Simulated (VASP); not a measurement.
# TaF (C2/m) in VASP: further runs, part 2 of 2

VASP 6.6.1. The steps go on from the part before.

## 5. Single point, PBE

This run uses another cell than the first one, of 15.29 Å³/atom.

File INCAR:

```
SYSTEM = TaF
  PREC = Accurate
  ENCUT = 600
  EDIFF = 1E-6
  ISMEAR = 0
  SIGMA = 0.1
  LREAL = .False.
  LASPH = .True.
  NELM = 120
  ALGO = Normal
  ISIF = 2
  LWAVE = .False.
  LCHARG = .True.
  GGA = PE
  LELF = .True.
  LVHAR = .True.
  NBANDS = 26
  GGA_COMPAT = .False.
```

File KPOINTS:

```
Automatic mesh
0
Gamma
  6 6 2
  0 0 0
```

File POSCAR:

```
TaF
1.0
    2.4433739086     -1.5330187497      0.0000000000
    2.4433739086      1.5330187497      0.0000000000
   -1.6429701631      0.0000000000      8.1614526403
Ta F
2 2
Direct
    0.8269974417      0.8269974417      0.1455191595
    0.1730025583      0.1730025583      0.8544808405
    0.2283017826      0.2283017826      0.3227137098
    0.7716982174      0.7716982174      0.6772862902
```

Potentials or basis: VASP PAW PBE potentials, release 64 (Ta_pv, F).

Started as:

```
> cat potpaw_PBE.64/Ta_pv/POTCAR potpaw_PBE.64/F/POTCAR > POTCAR
> mpirun -np 1 vasp_std > vasp.out
```

OUTCAR:

```text
SYSTEM = TaF
   PREC = Accurate
   ENCUT = 600
   EDIFF = 1E-6
   ISMEAR = 0
   LREAL = .False.
   LASPH = .True.
   NELM = 120
   ISIF = 2
   GGA = PE

 ion  position               nearest neighbor table
   1  0.827  0.827  0.146-   3 2.21   3 2.24   3 2.24   2 2.84   2 2.84   2 3.22
   2  0.173  0.173  0.854-   4 2.21   4 2.24   4 2.24   1 2.84   1 2.84   1 3.22
   3  0.228  0.228  0.323-   1 2.21   1 2.24   1 2.24
   4  0.772  0.772  0.677-   2 2.21   2 2.24   2 2.24

  LATTYP: Found a base centered monoclinic cell.
 ALAT       =     4.8867478172
 B/A-ratio  =     0.6274188098
 C/A-ratio  =     1.7036242919
 COS(beta)  =    -0.1973494521

  Lattice vectors:

 A1 = (   2.4433739086,  -1.5330187497,   0.0000000000)
 A2 = (   2.4433739086,   1.5330187497,   0.0000000000)
 A3 = (  -1.6429701631,   0.0000000000,   8.1614526403)

Analysis of symmetry for initial positions (statically):
=====================================================================
 Subroutine PRICEL returns:
 Original cell was already a primitive cell.

 Routine SETGRP: Setting up the symmetry group for a
 base centered monoclinic supercell.

 Subroutine GETGRP returns: Found  4 space group operations
 (whereof  4 operations were pure point group operations)
 out of a pool of  4 trial point group operations.

The static configuration has the point symmetry C_2h.

Analysis of symmetry for dynamics (positions and initial velocities):
=====================================================================
 Subroutine PRICEL returns:
 Original cell was already a primitive cell.

 Routine SETGRP: Setting up the symmetry group for a
 base centered monoclinic supercell.

 Subroutine GETGRP returns: Found  4 space group operations
 (whereof  4 operations were pure point group operations)
 out of a pool of  4 trial point group operations.

The dynamic configuration has the point symmetry C_2h.

 Subroutine INISYM returns: Found  4 space group operations
 (whereof  4 operations are pure point group operations),
 and found     1 'primitive' translations

----------------------------------------------------------------------------------------

                                     Primitive cell

  volume of cell :      61.1413

  direct lattice vectors                    reciprocal lattice vectors
     2.443373909 -1.533018750  0.000000000     0.204635074 -0.326153871  0.041194789
     2.443373909  1.533018750  0.000000000     0.204635074  0.326153871  0.041194789
    -1.642970163  0.000000000  8.161452640     0.000000000  0.000000000  0.122527207

  length of vectors
     2.884479597  2.884479597  8.325182290     0.387232323  0.387232323  0.122527207

  position of ions in fractional coordinates (direct lattice)
     0.826997442  0.826997442  0.145519159
     0.173002558  0.173002558  0.854480841
     0.228301783  0.228301783  0.322713710
     0.771698217  0.771698217  0.677286290

  ion indices of the primitive-cell ions
   primitive index   ion index
                 1           1
                 2           2
                 3           3
                 4           4

----------------------------------------------------------------------------------------

 KPOINTS: Automatic mesh

Automatic generation of k-mesh.
 Grid dimensions read from file:
 generate k-points for:    6    6    2

 Generating k-lattice:

  Cartesian coordinates                     Fractional coordinates (reciprocal lattice)
     0.034105846 -0.054358979  0.006865798     0.166666667  0.000000000  0.000000000
     0.034105846  0.054358979  0.006865798     0.000000000  0.166666667  0.000000000
     0.000000000  0.000000000  0.061263604     0.000000000  0.000000000  0.500000000

  Length of vectors
     0.064538720  0.064538720  0.061263604

  Shift w.r.t. Gamma in fractional coordinates (k-lattice)
     0.000000000  0.000000000  0.000000000

 Subroutine IBZKPT returns following result:
 ===========================================

 Found     26 irreducible k-points:

 Following reciprocal coordinates:
            Coordinates               Weight
  0.000000  0.000000  0.000000      1.000000
  0.166667 -0.000000  0.000000      4.000000
  0.333333 -0.000000  0.000000      4.000000
  0.500000 -0.000000  0.000000      2.000000
  0.166667  0.166667  0.000000      2.000000
  0.333333  0.166667 -0.000000      4.000000
[... 16 lines left out ...]
  0.333333  0.333333  0.500000      2.000000
  0.500000  0.333333  0.500000      4.000000
 [... further k-points ...]
   k-points           NKPTS =     26   k-points in BZ     NKDIM =     26   number of bands    NBANDS=     26
   number of dos      NEDOS =    301   number of ions     NIONS =      4
   total plane-waves  NPLWV =  40320
   dimension x,y,z NGX =    24 NGY =   24 NGZ =   70
   dimension x,y,z NGXF=    48 NGYF=   48 NGZF=  140
   ions per type =               2   2
   NGX,Y,Z   is equivalent  to a cutoff of  13.83, 13.83, 13.98 a.u.
   NGXF,Y,Z  is equivalent  to a cutoff of  27.66, 27.66, 27.96 a.u.
 SYSTEM =  TaF
   PREC   = accura    normal or accurate (medium, high low for compatibility)
   ISTART =      0    job   : 0-new  1-cont  2-samecut
   ICHARG =      2    charge: 1-file 2-atom 10-const
   ISPIN  =      1    spin polarized calculation?
   LNONCOLLINEAR =      F non collinear calculations
   LSORBIT =      F    spin-orbit coupling
   LASPH  =      T    aspherical Exc in radial PAW
   ENCUT  =  600.0 eV  44.10 Ry    6.64 a.u.   5.76  5.76 16.63*2*pi/ulx,y,z
   NELM   =    120;   NELMIN=  2; NELMDL= -5     # of ELM steps
   EDIFF  = 0.1E-05   stopping-criterion for ELM
   LREAL  =      F    real-space projection
   EDIFFG = 0.1E-04   stopping-criterion for IOM
   NSW    =      0    number of steps for IOM
   IBRION =     -1    ionic relax: 0-MD 1-quasi-New 2-CG
   NFREE  =      0    steps in history (QN), initial steepest desc. (CG)
   ISIF   =      2    stress and relaxation
   ISYM   =      2    0-nonsym 1-usesym 2-fastsym
   POTIM  = 0.5000    time-step for ionic-motion
   TEBEG  =    0.0;   TEEND  =   0.0 temperature during run
   PSTRESS=    0.0 pullay stress
   NELECT =      36.0000    total number of electrons
   NUPDOWN=      -1.0000    fix difference up-down
   EMIN   =  10.00;   EMAX   =-10.00  energy-range for DOS
   EFERMI =   0.00;   METHOD = LEGACY
   ISMEAR =     0;   SIGMA  =   0.10  broadening in eV -4-tet -1-fermi 0-gaus
   EFERMI_NEDOS =   21; number of points for ismear=-14 and -15
   IALGO  =     38    algorithm
   IMIX   =      4    mixing-type and parameters
     AMIX     =   0.40;   BMIX     =  1.00
     AMIX_MAG =   1.60;   BMIX_MAG =  1.00
  volume/ion in A,a.u.               =      15.29       103.15
  Fermi-wavevector in a.u.,A,eV,Ry     =   1.372137  2.592962 25.616493  1.882759
  Thomas-Fermi vector in A             =   2.497771
   LORBIT       =      0    0 simple, 1 ext, 2 COOP (PROOUT), +10 PAW based schemes
   GGA     = PE    functional components
   LHFCALC =     F    Hartree Fock is set to
   AEXX    =    0.0000 exact exchange contribution
   IVDW    =     0    specifies the selected vdW correction
   LEPSILON=     F    determine dielectric tensor
   LRPA    =     F    only Hartree local field effects (RPA)
 non-spin polarized calculation
 Gauss-broadening in eV      SIGMA  =   0.10
  energy-cutoff  :      600.00
  volume of cell :       61.14
 maximum number of plane-waves:      2056
   NGX = 11   NGY = 11   NGZ = 33

 number of electron      36.0000014 magnetization

 Free energy of the ion-electron system (eV)
  ---------------------------------------------------
  ext. energy  EPLUGINS =         0.00000000
  ---------------------------------------------------
  free energy    TOTEN  =       -34.04875032 eV

  energy without entropy =      -34.03432394  energy(sigma->0) =      -34.04153713

 E-fermi :   4.6344     XC(G=0): -10.7679

 val. band max:        4.6341171950   @ k =  -0.3333   0.3333   0.5000
 cond. band min:       4.6421610858   @ k =  -0.3333   0.3333   0.0000
 fundamental gap:      0.0080438908
 Fermi energy:         4.6343684031

 k-point     1 :       0.0000    0.0000    0.0000
  band No.  band energies     occupation
      1     -31.1213      2.00000
      2     -30.5349      2.00000
      3     -30.2558      2.00000
      4     -30.0968      2.00000
      5     -29.9694      2.00000
      6     -29.9586      2.00000
[... 685 lines left out ...]
     25      11.5602      0.00000
     26      12.2284      0.00000

 [... further k-points ...]

------------------------ aborting loop because EDIFF is reached ----------------------------------------

  FORCE on cell =-STRESS in cart. coord.  units (eV):
  Direction    XX          YY          ZZ          XY          YZ          ZX
  --------------------------------------------------------------------------------------
  -------------------------------------------------------------------------------------
  Total       -0.2283490      0.5262987     -0.0882143      0.0000000      0.0000000     -0.4633620
  in kB       -5.9837703     13.7913905     -2.3116118      0.0000000      0.0000000    -12.1421661
  external PRESSURE =       1.8320028 kB  Pullay stress =       0.0000000 kB

 VOLUME and BASIS-vectors are now :
 -----------------------------------------------------------------------------
  energy-cutoff  :      600.00
  volume of cell :       61.14
      direct lattice vectors                 reciprocal lattice vectors
     2.443373909 -1.533018750  0.000000000     0.204635074 -0.326153871  0.041194789
     2.443373909  1.533018750  0.000000000     0.204635074  0.326153871  0.041194789
    -1.642970163  0.000000000  8.161452640     0.000000000  0.000000000  0.122527207

 POSITION                                       TOTAL-FORCE (eV/Angst)
 -----------------------------------------------------------------------------------
      3.80224      0.00000      1.18765        -0.118459      0.000000     -0.255081
     -0.55847      0.00000      6.97380         0.118459      0.000000      0.255081
      0.58544      0.00000      2.63381        -0.035034      0.000000      0.084787
      2.65833      0.00000      5.52764         0.035034      0.000000     -0.084787
 -----------------------------------------------------------------------------------
    total drift:                                0.000000     -0.000000     -0.000000

  FREE ENERGIE OF THE ION-ELECTRON SYSTEM (eV)
  ---------------------------------------------------
  free  energy   TOTEN  =       -34.0487503202 eV

  energy  without entropy=      -34.0343239385  energy(sigma->0) =      -34.04153713
```

stdout:

```text
POSCAR found type information on POSCAR TaF
 POSCAR found :  2 types and       4 ions
 scaLAPACK will be used
 LDA part: xc-table for (Slater+PW92), standard interpolation
 POSCAR, INCAR and KPOINTS ok, starting setup
 FFT: planning ... GRIDC
 FFT: planning ... GRID_SOFT
 FFT: planning ... GRID
 WAVECAR not read
 entering main loop
```

It took 34 s on 1 thread of Intel Xeon (Emerald Rapids), shared host; peak memory 0.21 GiB.

Results:

| Item | Value |
| --- | --- |
| Free energy | -34.0488 eV |
| Pressure | 0.2 GPa |
| Largest force | 0.281 eV/Å |
| Band gap on the k mesh | zero (bands 18 and 19 overlap by 0.80 eV) |

Forces on the atoms (eV/Å):
```
Ta  -0.118  0.000 -0.255
Ta   0.118  0.000  0.255
F   -0.035  0.000  0.085
F    0.035  0.000 -0.085
```

Caveat: the k points lie up to 0.41 Å⁻¹ apart, too coarse for converged energies and pressures of a metal; spin-orbit coupling is left out, which moves the levels of the heavy elements.

## 6. Overview

| task | level | cell | k mesh | cutoff (eV) | gap on the mesh (eV) | pressure (GPa) | largest force (eV/Å) |
| --- | --- | --- | --- | --- | --- | --- | --- |
| single point | r2SCAN | a = 2.886, b = 2.886, c = 8.647 Å, angles 98.9, 98.9, 64.0°, 4 atoms, atomic positions A | 14 × 14 × 6 | 520 | none | -3.3 | 0.25 |
| relaxation of shape and atoms at fixed volume | PBE | relaxed from a = 2.848, b = 2.848, c = 8.079 Å, angles 99.2, 99.2, 64.1°, 4 atoms, atomic positions B | 14 × 14 × 6 | 600 | none | 1.8 | 0.01 |
| relaxation of cell and atoms | PBE | relaxed from a = 2.884, b = 2.884, c = 8.325 Å, angles 99.6, 99.6, 64.2°, 4 atoms, atomic positions C | 14 × 14 × 6 | 600 | none | 0.0 | 0.01 |
| single point | PBE | a = 2.884, b = 2.884, c = 8.325 Å, angles 99.6, 99.6, 64.2°, 4 atoms, atomic positions C | 6 × 6 × 2 | 600 | none | 0.2 | 0.28 |

Alike in all rows: potentials or basis VASP PAW PBE potentials, release 64 (Ta_pv, F); no spin polarisation; smearing gaussian 0.1 eV.

Caveats: some runs use coarse meshes; spin-orbit coupling is left out, which moves the levels of the heavy elements; the cell stands under tension (at least some runs); the PAW data sets were made with another functional, which shifts forces and pressure a little (at least some runs).

Total energies depend on the potentials used, so only differences within one code and one set of settings carry meaning.

The gap in the log of VASP goes by the Fermi energy; the results here count the filled bands.